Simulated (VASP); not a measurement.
Crystal: Sc3As.

```
Sc As
1.0
    -1.92787    2.19388    4.93218
     1.92787   -2.19388    4.93218
     1.92787    2.19388   -4.93218
Sc As
3 1
Cartesian
  1.9279 0.0000 2.7027
  0.0000 2.1939 2.2295
  0.0000 0.0000 0.0000
  0.0000 0.0000 4.9322
```

```yaml
Program: VASP 6.6.1
Task: relaxation of cell and atoms
Functional: PBE
Potentials_or_basis: VASP PAW PBE potentials, release 64 (Sc_sv, As)
Cutoff: 600 eV
k_mesh: 6 × 6 × 6
Occupations: gaussian, width 0.1 eV
Spin: no spin polarisation
```

At the start: pressure 0.3 GPa; volume 20.86 Å³/atom.

Task: How do energy, volume and symmetry change on relaxing?

Result: Over 12 steps the energy falls by 42.4 meV/atom and the volume is 21.44 Å³/atom (+2.8 %); space group Immm (No. 71, to 0.1 Å) before and after.

Step by step:
```tsv
step	energy change (eV)	largest force (eV/Å)	pressure (GPa)	volume (Å³)
1	0.0000	0.2269	0.31	83.44
2	-0.0210	0.2827	0.05	83.93
3	-0.0798	0.3739	-0.64	85.29
4	-0.0931	0.2937	-1.21	87.65
5	-0.1096	0.3664	-1.10	86.49
6	-0.1245	0.3209	-0.62	86.08
7	-0.1348	0.2339	0.20	85.46
8	-0.1462	0.2029	0.12	85.56
9	-0.1663	0.1113	-0.06	85.82
10	-0.1688	0.0709	-0.11	85.93
11	-0.1688	0.0661	-0.12	85.93
12	-0.1695	0.0296	0.08	85.75
```

Final structure:
```yaml
crystal:
  lattice:
    - [-1.79459, 2.32463, 5.13875]
    - [1.79459, -2.32463, 5.13875]
    - [1.79459, 2.32463, -5.13875]
  atoms:
    - { symbol: Sc, position: [0.29082, 0.79082, 0.50000] }
    - { symbol: Sc, position: [0.70918, 0.20918, 0.50000] }
    - { symbol: Sc, position: [0.00000, 0.00000, 0.00000] }
    - { symbol: As, position: [0.50000, 0.50000, 0.00000] }
```

The PBE cell relaxation behind this (4 atoms in its input) needed 36 min (wall time) on one MPI rank of Intel Xeon Platinum 8488C (Sapphire Rapids). The command was `mpirun -np 1 vasp_std > vasp.out`. The host was shared, so the time is rough.
